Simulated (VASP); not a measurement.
# K4Mg3CuF12 (P4/mmm) in VASP: single point with PBEsol+U

Aim: the single point of K4Mg3CuF12 with PBEsol+U.

Program: VASP 6.6.1. These are calculated values, not measurements. Logs are shortened: lines on timing, memory, paths and dates and some standing lists are left out, and cuts for length are marked.

**1. The cell of the first run**

It takes space group P4/mmm (No. 123, tetragonal). Conventional cell: a = 5.642 Å, b = 5.642 Å, c = 7.979 Å, α = 90.00°, β = 90.00°, γ = 90.00°. K (site symmetry 2mm) has 12 F at 2.81 to 2.84 Å and 6 Mg at 3.44 to 3.47 Å and 2 Cu at 3.47 Å within 3.7 Å. Within 2.6 Å of Cu (site symmetry 4/mmm) lie 6 F at 1.98 to 2.07 Å. Within 2.5 Å of Mg (site symmetry 4/mmm) lie 6 F at 1.92 to 2.01 Å. Mg (site symmetry 4/mmm) has 6 F at 1.98 to 2.01 Å within 2.6 Å. Within 2.6 Å of Mg (site symmetry 4/mmm) lie 6 F at 1.98 to 2.01 Å. F (site symmetry m2m) has 1 Cu at 1.98 Å and 1 Mg at 2.01 Å within 2.6 Å. F (site symmetry m2m) has 2 Mg at 1.98 to 2.01 Å within 2.6 Å. F (site symmetry 4mm) has 1 Mg at 1.92 Å and 1 Cu at 2.07 Å within 2.5 Å.

**2. Single point, PBEsol+U, collinear spin**

The input, INCAR:

```
SYSTEM = K4Mg3CuF12
PREC     = Accurate       ! precision mode
ENCUT    = 600            ! plane-wave cutoff, eV
EDIFF    = 1E-6           ! SCF threshold, eV
ISMEAR   = 0              ! smearing method
SIGMA    = 0.05           ! smearing width, eV
LREAL    = .FALSE.        ! projectors in reciprocal space
LASPH    = .TRUE.         ! aspherical terms in the spheres
NELM     = 200            ! most SCF steps
ALGO     = Normal         ! electronic algorithm
ISIF     = 2              ! what is computed and relaxed
LWAVE    = .FALSE.        ! write WAVECAR
LCHARG   = .FALSE.        ! write CHGCAR
ISPIN    = 2              ! spin polarisation
MAGMOM   = 0 0 0 0 0.96 0 0 0 0.02 0 0.02 0 0.02 0 0.02 0 0 0 0 0 ! initial moments
LORBIT   = 11             ! projections on sites
LMAXMIX  = 4              ! l up to which the mixer works
LDAU     = .TRUE.         ! DFT+U
LDAUTYPE = 2            
LDAUL    = -1 2 -1 -1     ! shell
LDAUU    = 0 5 0 0        ! U, eV
LDAUJ    = 0 0 0 0      
LDAUPRINT= 1            
GGA      = PS             ! functional
NBANDS   = 88             ! bands
GGA_COMPAT= .FALSE.
```

The input, KPOINTS:

```
Automatic mesh
0
G
  3 3 2
  0 0 0
```

The input, POSCAR:

```
K4Mg3CuF12
1.0
    3.9897000000      3.9897000000      0.0000000000
   -3.9897000000      3.9897000000      0.0000000000
    0.0000000000      0.0000000000      7.9794000000
K Cu Mg F
4 1 3 12
Direct
    0.5000000000      0.0000000000      0.2526347912
    0.5000000000      0.0000000000      0.7473652088
    0.0000000000      0.5000000000      0.2526347912
    0.0000000000      0.5000000000      0.7473652088
    0.0000000000      1.0000000000      0.0000000000
    0.0000000000      1.0000000000      0.5000000000
    0.5000000000      0.5000000000      0.0000000000
    0.5000000000      0.5000000000      0.5000000000
    0.2480256491      0.7519743509      0.0000000000
    0.2517823463      0.7482176537      0.5000000000
    0.7519743509      0.2480256491      0.0000000000
    0.7482176537      0.2517823463      0.5000000000
    0.2480256491      0.2480256491      0.0000000000
    0.2517823463      0.2517823463      0.5000000000
    0.7519743509      0.7519743509      0.0000000000
    0.7482176537      0.7482176537      0.5000000000
    0.0000000000      1.0000000000      0.2599994205
    0.0000000000      1.0000000000      0.7400005795
    0.5000000000      0.5000000000      0.2475244483
    0.5000000000      0.5000000000      0.7524755517
```

Potentials or basis: VASP PAW PBE potentials, release 64 (K_sv, Cu, Mg, F).

The run is started by

```console
$ cat potpaw_PBE.64/K_sv/POTCAR potpaw_PBE.64/Cu/POTCAR potpaw_PBE.64/Mg/POTCAR potpaw_PBE.64/F/POTCAR > POTCAR
$ mpirun -np 1 vasp_std > vasp.out
```

OUTCAR:

```text
SYSTEM = K4Mg3CuF12
   PREC = Accurate
   ENCUT = 600
   EDIFF = 1E-6
   ISMEAR = 0
   LREAL = .FALSE.
   LASPH = .TRUE.
   NELM = 200
   ISIF = 2
   ISPIN = 2
   LORBIT = 11
   GGA = PS

 ion  position               nearest neighbor table
   1  0.500  0.000  0.253-  10 2.81  12 2.81  14 2.81  16 2.81  19 2.82  19 2.82  17 2.82  17 2.82
                            13 2.84  11 2.84  15 2.84   9 2.84   8 3.44   6 3.44   6 3.44   8 3.44
   2  0.500  0.000  0.747-  10 2.81  12 2.81  14 2.81  16 2.81  20 2.82  20 2.82  18 2.82  18 2.82
                            13 2.84  11 2.84  15 2.84   9 2.84   8 3.44   6 3.44   6 3.44   8 3.44
   3  0.000  0.500  0.253-  10 2.81  12 2.81  14 2.81  16 2.81  19 2.82  19 2.82  17 2.82  17 2.82
                            13 2.84  11 2.84  15 2.84   9 2.84   6 3.44   6 3.44   8 3.44   8 3.44
   4  0.000  0.500  0.747-  10 2.81  12 2.81  14 2.81  16 2.81  20 2.82  20 2.82  18 2.82  18 2.82
                            13 2.84  11 2.84  15 2.84   9 2.84   6 3.44   6 3.44   8 3.44   8 3.44
   5  0.000  0.000  0.000-   9 1.98  11 1.98  13 1.98  15 1.98  17 2.07  18 2.07
   6  0.000  0.000  0.500-  17 1.92  18 1.92  14 2.01  16 2.01  10 2.01  12 2.01   3 3.44   4 3.44
                             1 3.44   2 3.44   3 3.44   4 3.44   1 3.44   2 3.44
   7  0.500  0.500  0.000-  19 1.98  20 1.98  13 2.01  15 2.01   9 2.01  11 2.01   3 3.47   4 3.47
                             1 3.47   2 3.47   1 3.47   2 3.47   3 3.47   4 3.47
   8  0.500  0.500  0.500-  10 1.98  12 1.98  14 1.98  16 1.98  19 2.01  20 2.01   3 3.44   4 3.44
                             1 3.44   2 3.44   1 3.44   2 3.44   3 3.44   4 3.44
   9  0.248  0.752  0.000-   5 1.98   7 2.01   3 2.84   4 2.84   1 2.84   2 2.84
  10  0.252  0.748  0.500-   8 1.98   6 2.01   3 2.81   4 2.81   1 2.81   2 2.81
  11  0.752  0.248  0.000-   5 1.98   7 2.01   3 2.84   4 2.84   1 2.84   2 2.84
  12  0.748  0.252  0.500-   8 1.98   6 2.01   3 2.81   4 2.81   1 2.81   2 2.81
  13  0.248  0.248  0.000-   5 1.98   7 2.01   3 2.84   4 2.84   1 2.84   2 2.84
  14  0.252  0.252  0.500-   8 1.98   6 2.01   3 2.81   4 2.81   1 2.81   2 2.81
  15  0.752  0.752  0.000-   5 1.98   7 2.01   3 2.84   4 2.84   1 2.84   2 2.84
  16  0.748  0.748  0.500-   8 1.98   6 2.01   3 2.81   4 2.81   1 2.81   2 2.81
  17  0.000  0.000  0.260-   6 1.92   5 2.07   1 2.82   3 2.82   3 2.82   1 2.82
  18  0.000  0.000  0.740-   6 1.92   5 2.07   2 2.82   4 2.82   4 2.82   2 2.82
  19  0.500  0.500  0.248-   7 1.98   8 2.01   1 2.82   3 2.82   1 2.82   3 2.82
  20  0.500  0.500  0.752-   7 1.98   8 2.01   2 2.82   4 2.82   2 2.82   4 2.82

  LATTYP: Found a simple tetragonal cell.
 ALAT       =     5.6422878498
 C/A-ratio  =     1.4142135624

  Lattice vectors:

 A1 = (   3.9897000000,   3.9897000000,   0.0000000000)
 A2 = (  -3.9897000000,   3.9897000000,   0.0000000000)
 A3 = (   0.0000000000,   0.0000000000,   7.9794000000)

Analysis of symmetry for initial positions (statically):
=====================================================================
 Subroutine PRICEL returns:
 Original cell was already a primitive cell.

 Routine SETGRP: Setting up the symmetry group for a
 simple tetragonal supercell.

 Subroutine GETGRP returns: Found 16 space group operations
 (whereof 16 operations were pure point group operations)
[... 244 lines left out ...]
      1     -27.0560      1.00000
      2     -27.0257      1.00000
      3     -27.0051      1.00000
      4     -26.9908      1.00000
      5     -21.8406      1.00000
      6     -21.4684      1.00000
[... 487 lines left out ...]
     79       9.8231      0.00000
     80      10.1596      0.00000
 Fermi energy:        -0.4607167514

 spin component 2

 k-point     1 :       0.0000    0.0000    0.0000
  band No.  band energies     occupation
      1     -27.0560      1.00000
      2     -27.0258      1.00000
      3     -27.0052      1.00000
      4     -26.9909      1.00000
      5     -21.7785      1.00000
      6     -21.4604      1.00000
[... 487 lines left out ...]
     79       9.8239      0.00000
     80      10.1632      0.00000
 [bands above 80 left out]

------------------------ aborting loop because EDIFF is reached ----------------------------------------

  FORCE on cell =-STRESS in cart. coord.  units (eV):
  Direction    XX          YY          ZZ          XY          YZ          ZX
  --------------------------------------------------------------------------------------
  -------------------------------------------------------------------------------------
  Total       -1.4524804     -1.4524804      2.6993321      0.0000000      0.0000000      0.0000000
  in kB       -9.1609426     -9.1609426     17.0249637      0.0000000      0.0000000      0.0000000
  external PRESSURE =      -0.4323071 kB  Pullay stress =       0.0000000 kB

 VOLUME and BASIS-vectors are now :
 -----------------------------------------------------------------------------
  energy-cutoff  :      600.00
  volume of cell :      254.03
      direct lattice vectors                 reciprocal lattice vectors
     3.989700000  3.989700000  0.000000000     0.125322706  0.125322706  0.000000000
    -3.989700000  3.989700000  0.000000000    -0.125322706  0.125322706  0.000000000
     0.000000000  0.000000000  7.979400000     0.000000000  0.000000000  0.125322706

 POSITION                                       TOTAL-FORCE (eV/Angst)
 -----------------------------------------------------------------------------------
      1.99485      1.99485      2.01587         0.000000     -0.000000     -0.004290
      1.99485      1.99485      5.96353         0.000000      0.000000      0.004290
     -1.99485      1.99485      2.01587         0.000000      0.000000     -0.004290
     -1.99485      1.99485      5.96353         0.000000      0.000000      0.004290
      0.00000      0.00000      0.00000         0.000000      0.000000      0.000000
      0.00000      0.00000      3.98970         0.000000      0.000000      0.000000
[... 12 lines left out ...]
      0.00000      3.98970      1.97510         0.000000      0.000000      0.002638
      0.00000      3.98970      6.00430         0.000000     -0.000000     -0.002638
 -----------------------------------------------------------------------------------
    total drift:                               -0.000000      0.000000      0.000000

  FREE ENERGIE OF THE ION-ELECTRON SYSTEM (eV)
  ---------------------------------------------------
  free  energy   TOTEN  =       -96.2744378407 eV

  energy  without entropy=      -96.2744378407  energy(sigma->0) =      -96.27443784

 total charge

# of ion       s       p       d       tot
------------------------------------------
    1        1.955   5.578   0.028   7.561
    2        1.955   5.578   0.028   7.561
    3        1.955   5.578   0.028   7.561
    4        1.955   5.578   0.028   7.561
    5        0.286   0.339   9.063   9.687
    6        0.133   0.172   0.086   0.392
[... 12 lines left out ...]
   19        1.723   4.396   0.000   6.119
   20        1.723   4.396   0.000   6.119
--------------------------------------------------
tot         29.174  75.782   9.418 114.375

 magnetization (x)

# of ion       s       p       d       tot
------------------------------------------
    1       -0.000  -0.000  -0.000  -0.000
    2       -0.000  -0.000  -0.000  -0.000
    3       -0.000  -0.000  -0.000  -0.000
    4       -0.000  -0.000  -0.000  -0.000
    5        0.001   0.001   0.841   0.843
    6       -0.000  -0.000  -0.000  -0.000
[... 12 lines left out ...]
   19        0.000   0.001   0.000   0.001
   20        0.000   0.001   0.000   0.001
--------------------------------------------------
tot          0.010   0.140   0.842   0.992
```

OSZICAR:

```text
N       E                     dE             d eps       ncg     rms          rms(c)
DAV:   1     0.174084045961E+04    0.17408E+04   -0.73029E+04  2112   0.180E+03
DAV:   2     0.112104795518E+03   -0.16287E+04   -0.15329E+04  2320   0.500E+02
DAV:   3    -0.919496317365E+02   -0.20405E+03   -0.20109E+03  2360   0.185E+02
DAV:   4    -0.103655057682E+03   -0.11705E+02   -0.11631E+02  3040   0.420E+01
DAV:   5    -0.104178034176E+03   -0.52298E+00   -0.52208E+00  3576   0.785E+00    0.184E+01
DAV:   6    -0.959145925540E+02    0.82634E+01   -0.42881E+01  3184   0.419E+01    0.859E+00
DAV:   7    -0.962950698455E+02   -0.38048E+00   -0.33702E+00  3320   0.115E+01    0.551E+00
DAV:   8    -0.961947535062E+02    0.10032E+00   -0.10507E+00  3128   0.134E+01    0.286E+00
DAV:   9    -0.962739389788E+02   -0.79185E-01   -0.24593E-01  3304   0.946E+00    0.889E-01
DAV:  10    -0.962711727730E+02    0.27662E-02   -0.10018E-01  3320   0.354E+00    0.257E-01
DAV:  11    -0.962741288466E+02   -0.29561E-02   -0.16291E-02  3272   0.751E-01    0.178E-01
DAV:  12    -0.962743431362E+02   -0.21429E-03   -0.95611E-04  3408   0.270E-01    0.103E-01
DAV:  13    -0.962744312087E+02   -0.88072E-04   -0.61187E-04  3256   0.211E-01    0.395E-02
DAV:  14    -0.962744455174E+02   -0.14309E-04   -0.18631E-04  3240   0.809E-02    0.240E-02
DAV:  15    -0.962744407346E+02    0.47828E-05   -0.56400E-05  3136   0.583E-02    0.878E-03
DAV:  16    -0.962744386117E+02    0.21228E-05   -0.34362E-06  2632   0.208E-02    0.528E-03
DAV:  17    -0.962744378407E+02    0.77105E-06   -0.75377E-06  2760   0.219E-02
   1 F= -.96274438E+02 E0= -.96274438E+02  d E =-.308907E-12  mag=     1.0000
```

Wall time 19 min (1 thread of Intel Xeon 8259CL, shared host); peak memory 0.64 GiB.

What came out:

| Property | Result |
| --- | --- |
| Free energy | -96.2744 eV |
| Pressure | 0.0 GPa |
| Largest force | 0.189 eV/Å |
| Band gap on the k mesh | 2.52 eV |
| Net moment | 1.00 μB per cell |
| Site moments | K -0.00; Cu +0.84; Mg -0.00, +0.01, +0.00; F +0.04, +0.00, -0.00 (each value once) μB |
| Valence electrons inside the program's atomic spheres | K 7.56; Cu 9.69; Mg 0.39, 0.36, 0.37; F 6.10, 6.12, 6.11 (each value once) |

Forces on the atoms (eV/Å):
```
K    0.000  0.000 -0.004
K    0.000  0.000  0.004
K    0.000  0.000 -0.004
K    0.000  0.000  0.004
Cu   0.000  0.000  0.000
Mg   0.000  0.000  0.000
Mg   0.000  0.000  0.000
Mg   0.000  0.000  0.000
F   -0.108  0.000  0.000
F   -0.002  0.000  0.000
F    0.108  0.000  0.000
F    0.002  0.000  0.000
F    0.000 -0.108  0.000
F    0.000 -0.002  0.000
F    0.000  0.108  0.000
F    0.000  0.002  0.000
F    0.000  0.000 -0.189
F    0.000  0.000  0.189
F    0.000  0.000  0.003
F    0.000  0.000 -0.003
```

Eigenvalues of the final occupation matrices:
```tsv
site	spin	trace	eigenvalues
site 5 d	1	4.96	0.98 0.98 0.98 1.01 1.02
site 5 d	2	4.12	0.18 0.98 0.98 0.98 1.01
```

Caveat: the PAW data sets were made with another functional, which shifts forces and pressure a little; a cell with one magnetic atom can't hold antiferromagnetic order, which such compounds often take. A k mesh can miss the band edges.
